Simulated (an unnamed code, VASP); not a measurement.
Ta2Sn in VASP and in the unnamed code

```
Ta Sn
1.0
     0.00000    0.00000   -2.93386
     2.39158   -4.14234    0.00000
    -7.17474   -4.14234    0.00000
Ta Sn
4 2
Cartesian
  -4.7832 -5.5231 -1.9212
  -2.3916 -1.3808 -1.9212
  -2.3916 -6.9039 -1.0126
  0.0000 -2.7616 -1.0126
  -2.3916 -4.1423 -2.9339
  0.0000 0.0000 -2.9339
```

Alike in both runs: task single point; functional PBE; k mesh 8 × 4 × 4; occupations gaussian, width 0.2 eV; no spin polarisation.

|  | VASP | unnamed code |
| --- | --- | --- |
| version | VASP 6.6.1 | unnamed code |
| potentials or method | VASP PAW PBE potentials, release 64 (Ta_pv, Sn_d) | scalar-relativistic, plane waves, PAW |
| plane-wave cutoff (eV) | 520 | 420 |
| valence electrons in the cell | 72 | 80 |

|  | VASP | unnamed code | unnamed code less VASP |
| --- | --- | --- | --- |
| gap on the k mesh at the Fermi level (eV) | none | none | - |
| pressure (GPa) | 0.1 | 0.0 | -0.04 |
| traceless stress, the component that is largest in VASP (GPa) | 0.22 | 0.22 | -0.002 |
| rms of the force components (eV/Å) | 0.028 | 0.032 | +0.0036 |

Atom by atom the forces differ by 0.004 eV/Å (rms over components). A gap of «none» marks a metal or a gap that the smearing closes. VASP's potentials hold 72 valence electrons a cell and the unnamed code's 80, so a difference there can come from the potentials and not from the codes.

Neither program's run includes spin-orbit coupling.

Cost of the runs:

- unnamed code: 31 s of wall time on 1 thread of an Intel Xeon at 2.5 GHz (Skylake/Cascade Lake), started by `dft run input.yaml --threads 1 --pin off --max-ram 2560MiB --backend cpu --events-out ev --progress --plain --runs-dir out`.

Each run was timed once on a shared host, so it is rough. A time includes anything else that the run computed. The unnamed code was a development build.
